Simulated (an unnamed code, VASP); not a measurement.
Cd: VASP beside the unnamed code

```
Cd
1.0
     2.97887    0.00000    0.00000
    -1.48944    2.57978    0.00000
     0.00000    0.00000    5.61765
Cd
2
Direct
  0.33333 0.66667 0.25000
  0.66667 0.33333 0.75000
```

Alike in both runs: task relaxation of cell and atoms; functional PBE; k mesh 20 × 20 × 9; occupations fermi-dirac, width 0.05 eV; no spin polarisation.

|  | VASP | unnamed code |
| --- | --- | --- |
| version | VASP 6.6.1 | unnamed code |
| potentials or method | VASP PAW PBE potentials, release 64 (Cd) | PAW with the unnamed code's default frozen-core files, scalar-relativistic |
| plane-wave cutoff (eV) | 600 | 420 |
| valence electrons in the cell | 24 | 40 |

```tsv
	VASP	unnamed code	unnamed code less VASP
relaxed volume (Å³/atom)	23.14	23.08	-0.059
relaxed length of the cell vector where the two differ most in proportion (Å)	3.011	3.004	-0.0067
```

VASP's potentials hold 24 valence electrons a cell and the unnamed code's 40, so a difference there can come from the potentials and not from the codes.

Time and hardware:

- unnamed code: 50 s of wall time on 1 thread of an Arm Neoverse V2, started by `dft run input.yaml --threads 1 --pin off --max-ram 3072MiB --backend cpu --events-out ev --progress --plain --runs-dir out`.

Each run was timed once on a host shared with other jobs, which can slow it. The unnamed code's time covers its whole relaxation, of 8 steps. The unnamed code was a development build.
